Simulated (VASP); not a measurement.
Here is a VASP 6.6.1 calculation.

The input POSCAR:

```
ZnS
1.0
    1.9036300238      1.0990613067      9.3541347981
   -1.9036300238      1.0990613067      9.3541347981
    0.0000000000     -2.1981226134      9.3541347981
Zn S
3 3
Direct
    0.9999789175      0.9999789175      0.9999789175
    0.2222813884      0.2222813884      0.2222813884
    0.4445836769      0.4445836769      0.4445836769
    0.0859345815      0.0859345815      0.0859345815
    0.5305011283      0.5305011283      0.5305011283
    0.3080641522      0.3080641522      0.3080641522
```

Contents of INCAR.step1:

```
SYSTEM = ZnS
PREC = Accurate
ENCUT = 520
ISMEAR = 0
SIGMA = 0.05
LREAL = .FALSE.
LASPH = .TRUE.
NELM = 100
NBANDS = 36
GGA = PE
ALGO = Normal
EDIFF = 1E-4
LWAVE = .TRUE.
LCHARG = .FALSE.
```

The input INCAR.step2:

```
SYSTEM = ZnS
PREC = Accurate
ENCUT = 520
EDIFF = 1E-6
ISMEAR = 0
SIGMA = 0.05
LREAL = .FALSE.
LASPH = .TRUE.
NELM = 100
ALGO = Normal
ISIF = 2
LWAVE = .FALSE.
LCHARG = .FALSE.
METAGGA = R2SCAN
LMIXTAU = .TRUE.
NBANDS = 36
ISTART = 1
```

File KPOINTS:

```
regular mesh
0
G
  6 6 6
  0 0 0
```

Potentials or basis: VASP PAW PBE potentials, release 64 (Zn, S).

The run is started by

```sh
$ cat potpaw_PBE.64/Zn/POTCAR potpaw_PBE.64/S/POTCAR > POTCAR
$ cp INCAR.step1 INCAR
$ mpirun -np 1 vasp_std > vasp.out
$ cp INCAR.step2 INCAR
$ mpirun -np 1 vasp_std > vasp.out
```

(1) Estimate the largest force.

(2) What does it give for the pressure?

## Answers

(1) 0.371 eV/Å.

(2) 0.3 GPa.

Caveat: the cell differs from its parent crystal (all S atoms moved +0.075 Å, as atom 4 along Cartesian [0 0 1]); the PAW data sets were made with another functional, which shifts forces and pressure a little.

Time and hardware: the r2SCAN single point behind this (6 atoms in its input) took 28 min on one MPI rank of Intel Xeon 6975P-C (Granite Rapids). The host was shared with other jobs, which can slow a run.
